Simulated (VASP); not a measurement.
Wanted: the native input for a VASP 6.6.1 run.

| Quantity | Value |
| --- | --- |
| Task | single point |
| Functional | PBEsol |
| Potentials or basis | VASP PAW PBE potentials, release 64 (Ga_d, Al, N) |
| Cutoff | 700 eV |
| k mesh | 1 × 1 × 1, shifted |
| Occupations | fermi-dirac, width 0.05 eV |
| Spin | no spin polarisation |
| Dipole correction | no |
| Further INCAR settings | LREAL = Auto; ALGO = Normal; EDIFF = 1e-06; NBANDS = 381; ISYM = -1 |

The structure of Al7Ga9N16 lies in POSCAR:

```
Al7Ga9N16
1.0
    9.4572500000      0.0000000000      0.0000000000
    0.0000000000     10.9202920000      0.0000000000
    0.0000000000      0.0000000000     10.1933970000
Ga Al N
27 21 48
Direct
    0.1674640000      0.0795490000      0.2481830000
    0.0031570000      0.3332460000      0.7470900000
    0.4935290000      0.0842280000      0.2508950000
    0.4973740000      0.0839030000      0.7480340000
    0.3339960000      0.3332650000      0.2483520000
    0.3307790000      0.3316850000      0.7500510000
    0.1676940000      0.5803490000      0.7504870000
    0.0004170000      0.8329440000      0.2509740000
    0.6634390000      0.3362870000      0.7516560000
    0.5021830000      0.5838030000      0.7508720000
    0.3365890000      0.8335760000      0.7493470000
    0.8322970000      0.5856990000      0.2505670000
    0.8302880000      0.5846100000      0.7494660000
    0.6649250000      0.8326110000      0.2479260000
    0.6681560000      0.8322600000      0.7513730000
    0.9994210000      0.1654520000      0.5010970000
    0.1633870000      0.4167150000      0.4999510000
    0.0026810000      0.6667200000      0.9950080000
    0.6668100000      0.1683370000      0.0012940000
    0.5036630000      0.4185870000      0.0018190000
    0.3317310000      0.6627050000      0.9996920000
    0.1675170000      0.9152380000      0.5021310000
    0.8300740000      0.4115060000      0.0000180000
    0.6669340000      0.6632960000      0.5012680000
    0.6669570000      0.6675190000      0.9990680000
    0.5006330000      0.9154080000      0.4995760000
    0.8357340000      0.9163300000      0.0018240000
    0.1653450000      0.0837420000      0.7480340000
    0.9953850000      0.3358680000      0.2491220000
    0.1639850000      0.5853920000      0.2467170000
    0.9987810000      0.8339310000      0.7518170000
    0.8331830000      0.0844130000      0.2490100000
    0.8370060000      0.0817750000      0.7455760000
    0.6655580000      0.3324340000      0.2470750000
    0.5013980000      0.5805580000      0.2499360000
    0.3365330000      0.8345980000      0.2509520000
    0.0006530000      0.1663640000      0.9995150000
    0.3345730000      0.1694180000      0.4985030000
    0.3319760000      0.1647020000      0.0003100000
    0.1632910000      0.4130540000      0.9963550000
    0.9988650000      0.6654470000      0.4979460000
    0.6670850000      0.1651320000      0.5024520000
    0.4981920000      0.4168710000      0.4985190000
    0.3314630000      0.6679490000      0.5017820000
    0.1675470000      0.9179070000      0.9994850000
    0.8353350000      0.4150410000      0.4981500000
    0.5015280000      0.9144320000      0.9978870000
    0.8307560000      0.9179830000      0.4975960000
    0.9994690000      0.1681780000      0.1877270000
    0.9996510000      0.1666360000      0.6887250000
    0.3315440000      0.1655510000      0.1894600000
    0.3307710000      0.1688950000      0.6882510000
    0.1655600000      0.4147100000      0.1884080000
    0.1669140000      0.4180780000      0.6906850000
    0.9992140000      0.6694690000      0.1900300000
    0.0028380000      0.6653570000      0.6912740000
    0.6640900000      0.1662420000      0.1907360000
    0.6657030000      0.1654200000      0.6855840000
    0.5006070000      0.4191680000      0.1905510000
    0.4991030000      0.4186690000      0.6882430000
    0.3341100000      0.6656250000      0.1880830000
    0.3334950000      0.6655810000      0.6907090000
    0.1681690000      0.9144770000      0.1924440000
    0.1651200000      0.9148620000      0.6888590000
    0.8330030000      0.4206690000      0.1901740000
    0.8359270000      0.4180440000      0.6872280000
    0.6673630000      0.6649550000      0.1924190000
    0.6689760000      0.6659130000      0.6879750000
    0.4960410000      0.9134460000      0.1905960000
    0.4970240000      0.9151930000      0.6895700000
    0.8351010000      0.9158960000      0.1895880000
    0.8318160000      0.9170380000      0.6864820000
    0.1678100000      0.0851370000      0.4373270000
    0.1686780000      0.0842990000      0.9414400000
    0.0003980000      0.3342920000      0.4388210000
    0.0012080000      0.3354490000      0.9404920000
    0.5010250000      0.0833450000      0.4401730000
    0.5000970000      0.0875210000      0.9409260000
    0.3320860000      0.3350200000      0.4359570000
    0.3339640000      0.3322760000      0.9378250000
    0.1660040000      0.5848730000      0.4378490000
    0.1704900000      0.5825250000      0.9363290000
    0.9989050000      0.8305370000      0.4383730000
    0.0048760000      0.8365380000      0.9419300000
    0.8349360000      0.0835150000      0.4385680000
    0.8318870000      0.0806220000      0.9355410000
    0.6666620000      0.3317220000      0.4410890000
    0.6682010000      0.3344370000      0.9363030000
    0.5019270000      0.5844000000      0.4353260000
    0.4988790000      0.5863720000      0.9389580000
    0.3337610000      0.8311700000      0.4384640000
    0.3341320000      0.8308850000      0.9366630000
    0.8353510000      0.5840390000      0.4382030000
    0.8302490000      0.5839560000      0.9397130000
    0.6691890000      0.8328240000      0.4373050000
    0.6651310000      0.8308370000      0.9378660000
```

These files were run (other wordings do the same):

INCAR

```
PREC = Accurate ; ENCUT = 700
EDIFF = 1E-6 ; ISMEAR = -1
SIGMA = 0.05 ; LREAL = Auto
LASPH = T ; NELM = 120
ALGO = Normal ; ISIF = 2
LWAVE = F ; LCHARG = F
GGA = PS ; NBANDS = 381
ISYM = -1 ; GGA_COMPAT = F
KPAR = 1
```

KPOINTS

```
explicit points
1
Reciprocal
  0.25000000   0.25000000   0.25000000 1
```

Potentials or basis: VASP PAW PBE potentials, release 64 (Ga_d, Al, N).

The run is started by

```console
$ cat potpaw_PBE.64/Ga_d/POTCAR potpaw_PBE.64/Al/POTCAR potpaw_PBE.64/N/POTCAR > POTCAR
$ mpirun -np 4 vasp_std > vasp.out
```

It gave:

```
Pressure               : 0.4 GPa
Largest force          : 1.693 eV/Å
Band gap on the k mesh : 3.77 eV
```

Caveat: the PAW data sets were made with another functional, which shifts forces and pressure a little; a shifted mesh leaves out Γ, where band edges can lie.

Wall time 16 min on 4 MPI ranks on AMD EPYC 7R13 Processor (Zen 3), with other jobs on the host, peak memory 0.59 GiB a rank.
